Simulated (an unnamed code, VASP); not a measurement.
**One calculation of RbGaAsO4, two programs**

INCAR

```
  ALGO = Normal
  EDIFF = 1E-6
  EDIFFG = -0.04
  ENCUT = 600
  GGA = PE
  IBRION = 2
  ISIF = 3
  ISMEAR = 0
  LASPH = True
  LCHARG = False
  LREAL = False
  LWAVE = False
  NELM = 60
  NSW = 90
  PREC = Accurate
  SIGMA = 0.1
```

The input KPOINTS:

```
k-points
0
Gamma
  4 4 4
```

The input POSCAR:

```
RbGaAsO4
1.0
    0.0000000000      3.9346380900      3.9346380900
    3.9346380900      0.0000000000      3.9346380900
    3.9346380900      3.9346380900      0.0000000000
Rb Ga As O
1 1 1 4
Direct
    0.0000000000      0.0000000000      0.0000000000
    0.2500000000      0.2500000000      0.2500000000
    0.5000000000      0.5000000000      0.5000000000
    0.3751452800      0.8745641600      0.3751452800
    0.3751452800      0.3751452800      0.3751452800
    0.8745641600      0.3751452800      0.3751452800
    0.3751452800      0.3751452800      0.8745641600
```

Input for the unnamed code:

```yaml
crystal:
  lattice:
    - [0.0, 3.93463809, 3.93463809]
    - [3.93463809, 0.0, 3.93463809]
    - [3.93463809, 3.93463809, 0.0]
  atoms:
    - { symbol: Rb, position: [0.0, 0.0, 0.0] }
    - { symbol: Ga, position: [0.25, 0.25, 0.25] }
    - { symbol: As, position: [0.5, 0.5, 0.5] }
    - { symbol: O, position: [0.37514528, 0.87456416, 0.37514528] }
    - { symbol: O, position: [0.37514528, 0.37514528, 0.37514528] }
    - { symbol: O, position: [0.87456416, 0.37514528, 0.37514528] }
    - { symbol: O, position: [0.37514528, 0.37514528, 0.87456416] }
basis:
  ecutwfc: 420
kpoints:
  mp_grid: { grid: [4, 4, 4] }
hamiltonian:
  xc: pbe
scf:
  occupations: { method: gaussian, width: 0.1 }
  lower_state_search: "off"
output:
  forces: true
  stress: true
  eigenvalues: true
relax:
  adjacent_minimum: "off"
  f_tol: 0.04
  max_steps: 70
  cell: { stress_tol: 0.4 }
```

Alike in both runs: task relaxation of cell and atoms; functional PBE; k mesh 4 × 4 × 4; occupations gaussian, width 0.1 eV; no spin polarisation.

|  | VASP | unnamed code |
| --- | --- | --- |
| version | VASP 6.6.1 | unnamed code |
| potentials or method | VASP PAW PBE potentials, release 64 (Rb_sv, Ga_d, As, O) | scalar-relativistic, plane waves, PAW |
| plane-wave cutoff (eV) | 600 | 420 |
| valence electrons in the cell | 51 | 61 |

```csv
,VASP,unnamed code,unnamed code less VASP
"gap on the k mesh at the Fermi level, each at its own relaxed structure (eV)",none,none,-
relaxed volume (Å³/atom),21.82,21.65,-0.166
relaxed length of the cell vector where the two differ most in proportion (Å),6.000,5.985,-0.0153
```

A gap of «none» marks a metal or a gap that the smearing closes. VASP's potentials hold 51 valence electrons a cell and the unnamed code's 61, so a difference there can come from the potentials and not from the codes.

Noted on VASP's run: the volume moved by over 15 %.

Cost of the runs:

|  | unnamed code | VASP |
| --- | --- | --- |
| wall time | 39 s | not given |
| run on | 1 thread | 1 core |
| processor | Intel Xeon Platinum 8259CL (Skylake/Cascade Lake) | virtual AMD Turin |
| launch command | `dft run input.yaml --threads 1 --pin off --max-ram 2048MiB --backend cpu --events-out ev --progress --plain --runs-dir out` | `mpirun -np 1 vasp_std > vasp.out` |

Each time is that of a single run on a shared host, so it is rough. The unnamed code's time covers its whole relaxation, of 8 steps. The unnamed code was a development build.
